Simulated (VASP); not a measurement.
# B (P6/mmm) in VASP: further runs

Runs on B. Level: PBEsol. Tasks: single point.

All numbers are computed with VASP 6.6.1; they aren't measurements. Logs are shortened: lines on timing, memory, paths and dates and some standing lists are left out, and cuts for length are marked.

### Step 1. The cell of the first run

Symmetry: P6/mmm, No. 191, hexagonal system. The conventional cell has a = 2.852 Å, b = 2.852 Å, c = 2.806 Å, α = 90.00°, β = 90.00°, γ = 120.00°. Within 2.9 Å of B (site symmetry 6/mmm) lie 20 B at 2.16 to 2.85 Å. B (site symmetry -6m2) has 9 B at 1.65 to 2.16 Å within 2.2 Å.

### Step 2. Single point, PBEsol

INCAR reads:

```
SYSTEM = B
  ALGO = Normal
  EDIFF = 1E-6
  ENCUT = 520
  GGA = PS
  ISIF = 2
  ISMEAR = -1
  LASPH = .True.
  LCHARG = .False.
  LREAL = .False.
  LWAVE = .False.
  NBANDS = 12
  NELM = 100
  PREC = Accurate
  SIGMA = 0.1
```

KPOINTS reads:

```
k-points
0
Gamma
  11 11 15
  0 0 0
```

POSCAR reads:

```
B
1.0
    2.8522875017      0.0000000000      0.0000000000
   -1.4261437509      2.4701534354      0.0000000000
    0.0000000000      0.0000000000      2.8061200988
B
3
Direct
    0.0000000000      0.0000000000      0.0000000000
    0.3333333333      0.6666666667      0.5000000000
    0.6666666667      0.3333333333      0.5000000000
```

Potentials or basis: VASP PAW PBE potentials, release 64 (B).

The run is started by

```bash
$ cat potpaw_PBE.64/B/POTCAR > POTCAR
$ mpirun -np 1 vasp_std > vasp.out
```

OUTCAR:

```text
SYSTEM = B
   EDIFF = 1E-6
   ENCUT = 520
   GGA = PS
   ISIF = 2
   ISMEAR = -1
   LASPH = .True.
   LREAL = .False.
   NELM = 100
   PREC = Accurate

 ion  position               nearest neighbor table
   1  0.000  0.000  0.000-   2 2.16   3 2.16   2 2.16   3 2.16   3 2.16   3 2.16   2 2.16   2 2.16
                             3 2.16   3 2.16   2 2.16   2 2.16
   2  0.333  0.667  0.500-   3 1.65   3 1.65   3 1.65   1 2.16   1 2.16   1 2.16   1 2.16   1 2.16
                             1 2.16
   3  0.667  0.333  0.500-   2 1.65   2 1.65   2 1.65   1 2.16   1 2.16   1 2.16   1 2.16   1 2.16
                             1 2.16

  LATTYP: Found a hexagonal cell.
 ALAT       =     2.8522875017
 C/A-ratio  =     0.9838139027

  Lattice vectors:

 A1 = (   2.8522875017,   0.0000000000,   0.0000000000)
 A2 = (  -1.4261437509,   2.4701534354,   0.0000000000)
 A3 = (   0.0000000000,   0.0000000000,   2.8061200988)

Analysis of symmetry for initial positions (statically):
=====================================================================
 Subroutine PRICEL returns:
 Original cell was already a primitive cell.

 Routine SETGRP: Setting up the symmetry group for a
 hexagonal supercell.

 Subroutine GETGRP returns: Found 24 space group operations
 (whereof 24 operations were pure point group operations)
 out of a pool of 24 trial point group operations.

The static configuration has the point symmetry D_6h.

Analysis of symmetry for dynamics (positions and initial velocities):
=====================================================================
 Subroutine PRICEL returns:
 Original cell was already a primitive cell.

 Routine SETGRP: Setting up the symmetry group for a
 hexagonal supercell.

 Subroutine GETGRP returns: Found 24 space group operations
 (whereof 24 operations were pure point group operations)
 out of a pool of 24 trial point group operations.

The dynamic configuration has the point symmetry D_6h.

 Subroutine INISYM returns: Found 24 space group operations
 (whereof 24 operations are pure point group operations),
 and found     1 'primitive' translations

----------------------------------------------------------------------------------------

                                     Primitive cell

  volume of cell :      19.7708

  direct lattice vectors                    reciprocal lattice vectors
     2.852287502  0.000000000  0.000000000     0.350595794  0.202416576  0.000000000
    -1.426143751  2.470153435  0.000000000     0.000000000  0.404833152  0.000000000
     0.000000000  0.000000000  2.806120099     0.000000000  0.000000000  0.356363935

  length of vectors
     2.852287502  2.852287502  2.806120099     0.404833152  0.404833152  0.356363935

  position of ions in fractional coordinates (direct lattice)
     0.000000000  0.000000000  0.000000000
     0.333333333  0.666666667  0.500000000
     0.666666667  0.333333333  0.500000000

  ion indices of the primitive-cell ions
   primitive index   ion index
                 1           1
                 2           2
                 3           3

----------------------------------------------------------------------------------------

 KPOINTS: k-points

Automatic generation of k-mesh.
 Grid dimensions read from file:
 generate k-points for:   11   11   15

 Generating k-lattice:

  Cartesian coordinates                     Fractional coordinates (reciprocal lattice)
     0.031872345  0.018401507  0.000000000     0.090909091 -0.000000000  0.000000000
     0.000000000  0.036803014  0.000000000     0.000000000  0.090909091  0.000000000
     0.000000000  0.000000000  0.023757596     0.000000000  0.000000000  0.066666667

  Length of vectors
     0.036803014  0.036803014  0.023757596

  Shift w.r.t. Gamma in fractional coordinates (k-lattice)
     0.000000000  0.000000000  0.000000000

 Subroutine IBZKPT returns following result:
 ===========================================

 Found    128 irreducible k-points:

 Following reciprocal coordinates:
            Coordinates               Weight
  0.000000  0.000000  0.000000      1.000000
  0.090909  0.000000  0.000000      6.000000
  0.181818  0.000000  0.000000      6.000000
  0.272727  0.000000  0.000000      6.000000
  0.363636  0.000000  0.000000      6.000000
  0.454545  0.000000  0.000000      6.000000
[... 16 lines left out ...]
  0.090909  0.090909  0.066667     12.000000
  0.181818  0.090909  0.066667     24.000000
 [... further k-points ...]
   k-points           NKPTS =    128   k-points in BZ     NKDIM =    128   number of bands    NBANDS=     12
   number of dos      NEDOS =    301   number of ions     NIONS =      3
   total plane-waves  NPLWV =  13824
   dimension x,y,z NGX =    24 NGY =   24 NGZ =   24
   dimension x,y,z NGXF=    48 NGYF=   48 NGZF=   48
   ions per type =               3
   NGX,Y,Z   is equivalent  to a cutoff of  13.99, 13.99, 14.22 a.u.
   NGXF,Y,Z  is equivalent  to a cutoff of  27.98, 27.98, 28.44 a.u.
 SYSTEM =  B
   PREC   = accura    normal or accurate (medium, high low for compatibility)
   ISTART =      0    job   : 0-new  1-cont  2-samecut
   ICHARG =      2    charge: 1-file 2-atom 10-const
   ISPIN  =      1    spin polarized calculation?
   LNONCOLLINEAR =      F non collinear calculations
   LSORBIT =      F    spin-orbit coupling
   LASPH  =      T    aspherical Exc in radial PAW
   ENCUT  =  520.0 eV  38.22 Ry    6.18 a.u.   5.30  5.30  5.22*2*pi/ulx,y,z
   NELM   =    100;   NELMIN=  2; NELMDL= -5     # of ELM steps
   EDIFF  = 0.1E-05   stopping-criterion for ELM
   LREAL  =      F    real-space projection
   EDIFFG = 0.1E-04   stopping-criterion for IOM
   NSW    =      0    number of steps for IOM
   IBRION =     -1    ionic relax: 0-MD 1-quasi-New 2-CG
   NFREE  =      0    steps in history (QN), initial steepest desc. (CG)
   ISIF   =      2    stress and relaxation
   ISYM   =      2    0-nonsym 1-usesym 2-fastsym
   POTIM  = 0.5000    time-step for ionic-motion
   TEBEG  =    0.0;   TEEND  =   0.0 temperature during run
   PSTRESS=    0.0 pullay stress
   NELECT =       9.0000    total number of electrons
   NUPDOWN=      -1.0000    fix difference up-down
   EMIN   =  10.00;   EMAX   =-10.00  energy-range for DOS
   EFERMI =   0.00;   METHOD = LEGACY
   ISMEAR =    -1;   SIGMA  =   0.10  broadening in eV -4-tet -1-fermi 0-gaus
   EFERMI_NEDOS =   21; number of points for ismear=-14 and -15
   IALGO  =     38    algorithm
   IMIX   =      4    mixing-type and parameters
     AMIX     =   0.40;   BMIX     =  1.00
     AMIX_MAG =   1.60;   BMIX_MAG =  1.00
  volume/ion in A,a.u.               =       6.59        44.47
  Fermi-wavevector in a.u.,A,eV,Ry     =   1.259354  2.379834 21.578467  1.585973
  Thomas-Fermi vector in A             =   2.392918
   LORBIT       =      0    0 simple, 1 ext, 2 COOP (PROOUT), +10 PAW based schemes
   GGA     = PS    functional components
   LHFCALC =     F    Hartree Fock is set to
   AEXX    =    0.0000 exact exchange contribution
   IVDW    =     0    specifies the selected vdW correction
   LEPSILON=     F    determine dielectric tensor
   LRPA    =     F    only Hartree local field effects (RPA)
 non-spin polarized calculation
  energy-cutoff  :      520.00
  volume of cell :       19.77
 maximum number of plane-waves:       547
 NGX is ok and might be reduce to    24
   NGX = 11   NGY = 11   NGZ = 11

 number of electron       9.0000000 magnetization

 Free energy of the ion-electron system (eV)
  ---------------------------------------------------
  ext. energy  EPLUGINS =         0.00000000
  ---------------------------------------------------
  free energy    TOTEN  =       -18.18164654 eV

  energy without entropy =      -18.16961738  energy(sigma->0) =      -18.17563196

 E-fermi :   8.3317     XC(G=0): -12.4364

 val. band max:        8.2946322114   @ k =   0.1818   0.0909   0.4667
 cond. band min:       8.3537260238   @ k =   0.2727   0.2727   0.0667
 fundamental gap:      0.0590938124
 Fermi energy:         8.3316861387

 k-point     1 :       0.0000    0.0000    0.0000
  band No.  band energies     occupation
      1      -8.8078      2.00000
      2       4.0054      2.00000
      3       7.1931      1.99998
      4       7.1931      1.99998
      5       9.1169      0.00078
      6       9.1169      0.00078
      7      10.6748      0.00000
      8      17.7865      0.00000
      9      17.9102      0.00000
     10      19.3420      0.00000
     11      20.6835      0.00000
     12      22.2432      0.00000

 k-point     2 :       0.0909    0.0000    0.0000
  band No.  band energies     occupation
      1      -8.6474      2.00000
      2       4.1950      2.00000
      3       5.8097      2.00000
      4       6.2027      2.00000
      5       9.7158      0.00000
      6      10.3259      0.00000
      7      10.7718      0.00000
      8      18.1219      0.00000
      9      18.4428      0.00000
     10      18.8900      0.00000
     11      20.1558      0.00000
     12      22.1022      0.00000

 k-point     3 :       0.1818    0.0000    0.0000
  band No.  band energies     occupation
      1      -8.1671      2.00000
      2       3.4971      2.00000
      3       4.7627      2.00000
      4       4.8932      2.00000
      5      10.0634      0.00000
      6      11.0822      0.00000
      7      12.2079      0.00000
      8      17.4850      0.00000
      9      18.0976      0.00000
     10      19.0621      0.00000
     11      19.8332      0.00000
     12      21.9263      0.00000

 k-point     4 :       0.2727    0.0000    0.0000
  band No.  band energies     occupation
      1      -7.3687      2.00000
      2       1.1198      2.00000
      3       3.8446      2.00000
      4       5.7038      2.00000
      5      10.0437      0.00000
      6      11.5995      0.00000
      7      13.9110      0.00000
      8      15.2879      0.00000
      9      17.1295      0.00000
     10      18.1844      0.00000
     11      21.5185      0.00000
     12      22.2153      0.00000

 k-point     5 :       0.3636    0.0000    0.0000
  band No.  band energies     occupation
      1      -6.2567      2.00000
      2      -1.1078      2.00000
      3       3.1286      2.00000
      4       7.0089      2.00000
      5       9.9324      0.00000
      6      12.3065      0.00000
      7      12.9092      0.00000
      8      15.0126      0.00000
      9      15.8292      0.00000
     10      17.5951      0.00000
     11      23.3030      0.00000
     12      23.5657      0.00000
[... 228 lines left out ...]
      1      -6.1899      2.00000
      2      -1.0446      2.00000
      3       3.1920      2.00000
      4       6.4213      2.00000
      5       9.9515      0.00000
      6      12.0691      0.00000
      7      13.0851      0.00000
      8      14.8191      0.00000
      9      16.4753      0.00000
     10      17.5204      0.00000
     11      23.1099      0.00000
     12      23.6834      0.00000

 k-point    22 :       0.4545    0.0000    0.0667
  band No.  band energies     occupation
      1      -4.7799      2.00000
      2      -3.0257      2.00000
      3       2.8309      2.00000
      4       8.0102      1.92276
      5       9.7290      0.00000
      6      10.1391      0.00000
      7      13.9021      0.00000
      8      15.1944      0.00000
      9      15.2834      0.00000
     10      17.1754      0.00000
     11      24.6440      0.00000
     12      25.7976      0.00000

 k-point    23 :       0.0909    0.0909    0.0667
  band No.  band energies     occupation
      1      -8.2595      2.00000
      2       4.0206      2.00000
      3       4.6216      2.00000
      4       4.7677      2.00000
      5      10.5226      0.00000
      6      11.3549      0.00000
      7      11.5701      0.00000
      8      17.6569      0.00000
      9      17.7320      0.00000
     10      19.5528      0.00000
     11      19.7344      0.00000
     12      22.0510      0.00000

 k-point    24 :       0.1818    0.0909    0.0667
  band No.  band energies     occupation
      1      -7.6204      2.00000
      2       2.4061      2.00000
      3       3.5661      2.00000
      4       4.8036      2.00000
      5      10.7900      0.00000
      6      12.0185      0.00000
      7      12.8902      0.00000
      8      15.8062      0.00000
      9      17.1550      0.00000
     10      18.8358      0.00000
     11      20.0655      0.00000
     12      22.9005      0.00000

 [... further k-points ...]
[... 5 lines left out ...]
  --------------------------------------------------------------------------------------
  -------------------------------------------------------------------------------------
  Total        0.0506284      0.0506284      0.0099873     -0.0000000     -0.0000000      0.0000000
  in kB        4.1028073      4.1028073      0.8093470     -0.0000000     -0.0000000      0.0000000
  external PRESSURE =       3.0049872 kB  Pullay stress =       0.0000000 kB

 VOLUME and BASIS-vectors are now :
 -----------------------------------------------------------------------------
  energy-cutoff  :      520.00
  volume of cell :       19.77
      direct lattice vectors                 reciprocal lattice vectors
     2.852287502  0.000000000  0.000000000     0.350595794  0.202416576  0.000000000
    -1.426143751  2.470153435  0.000000000     0.000000000  0.404833152  0.000000000
     0.000000000  0.000000000  2.806120099     0.000000000  0.000000000  0.356363935

 POSITION                                       TOTAL-FORCE (eV/Angst)
 -----------------------------------------------------------------------------------
      0.00000      0.00000      0.00000        -0.000000      0.000000      0.000000
     -0.00000      1.64677      1.40306        -0.000000      0.000000      0.000000
      1.42614      0.82338      1.40306         0.000000     -0.000000     -0.000000
 -----------------------------------------------------------------------------------
    total drift:                                0.000000     -0.000000      0.000000

  FREE ENERGIE OF THE ION-ELECTRON SYSTEM (eV)
  ---------------------------------------------------
  free  energy   TOTEN  =       -18.1816465397 eV

  energy  without entropy=      -18.1696173756  energy(sigma->0) =      -18.17563196
```

It took 12 s on 1 thread of AMD EPYC 9R45 (Zen 5), shared host; peak memory 0.11 GiB.

Results:

| Item | Value |
| --- | --- |
| Free energy | -18.1816 eV |
| Pressure | 0.3 GPa |

Caveat: the PAW data sets were made with another functional, which shifts forces and pressure a little.

[end of part 1 of 3]
